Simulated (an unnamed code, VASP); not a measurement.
# One calculation of AlN, two programs

```
CELL_PARAMETERS angstrom
3.07033 0.00000 0.00000
0.00000 4.34210 0.00000
0.00000 0.00000 3.07033
ATOMIC_POSITIONS crystal
Al 0.00000 0.00000 0.00000
Al 0.50000 0.50000 0.50001
N 0.50000 0.25000 0.00000
N 0.00000 0.75000 0.50001
```

Alike in both runs: task single point; functional LDA; k mesh 6 × 4 × 6; occupations gaussian, width 0.1 eV; no spin polarisation.

```csv
,VASP,unnamed code
version,VASP 6.6.1,unnamed code
potentials or method,"VASP PAW LDA potentials, release 64 (Al, N), cutoff 600 eV","scalar-relativistic, plane waves, PAW"
valence electrons in the cell,16,16
```

|  | VASP | unnamed code | unnamed code less VASP |
| --- | --- | --- | --- |
| gap on the k mesh at the Fermi level (eV) | 3.23 | 3.25 | +0.019 |
| least direct gap on the mesh (eV) | 3.23 | 3.25 | +0.019 |
| pressure (GPa) | 0.5 | 0.0 | -0.55 |

LDA's correlation is that of Perdew and Zunger in VASP and of Perdew and Wang (1992) in the unnamed code. The unnamed code's warnings: structure snapped to symmetry.

Time and hardware:

|  | VASP | unnamed code |
| --- | --- | --- |
| wall time | not given | 2.1 s |
| run on | 1 core | 4 threads |
| processor | AMD EPYC 9R45 (Zen 5) | AMD EPYC 7R43 (Zen 3) |
| launch command | `mpirun -np 1 vasp_std > vasp.out` | `dft run input.yaml --threads 4 --pin off --max-ram 10240MiB --backend cpu --events-out ev --progress --plain --runs-dir out` |

Each time is that of a single run on a shared host, so it is rough. A run may also have computed things that aren't shown. The unnamed code was a development build.
